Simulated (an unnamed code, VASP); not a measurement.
# Two plane-wave programs on Be2H

```xyz
6
Lattice="4.2493 0.0000 0.0000 -2.1247 3.6800 0.0000 0.0000 0.0000 7.2913" Properties=species:S:1:pos:R:3 pbc="T T T"
Be    2.1247    0.0000    0.0000
Be   -1.0623    1.8400    0.0000
Be    1.0623    1.8400    0.0000
Be    0.0000    0.0000    0.0000
H     0.0000    0.0000    3.2697
H     0.0000    0.0000    4.0216
```

Alike in both runs: task relaxation of cell and atoms; functional PBE; k mesh 12 × 12 × 6; occupations gaussian, width 0.1 eV; no spin polarisation.

|  | VASP | unnamed code |
| --- | --- | --- |
| version | VASP 6.6.1 | unnamed code |
| potentials or method | VASP PAW PBE potentials, release 64 (Be, H) | scalar-relativistic, plane waves, PAW |
| plane-wave cutoff (eV) | 600 | 420 |
| valence electrons in the cell | 10 | 10 |

```tsv
	VASP	unnamed code	unnamed code less VASP
gap on the k mesh at the Fermi level, each at its own relaxed structure (eV)	none	none	-
relaxed volume (Å³/atom)	20.79	21.14	+0.356
relaxed length of the cell vector where the two differ most in proportion (Å)	7.903	8.047	+0.1437
```

A gap of «none» marks a metal or a gap that the smearing closes.

Cost of the runs:

- unnamed code: 150 s of wall time on 1 thread of an Arm Neoverse N1, started by `dft run input.yaml --threads 1 --pin off --max-ram 2560MiB --backend cpu --events-out ev --progress --plain --runs-dir out`.

Each run was timed once on a shared host, so it is rough. The unnamed code's time covers its whole relaxation, of 12 steps. The unnamed code was a development build. These times show the scale of the cost.
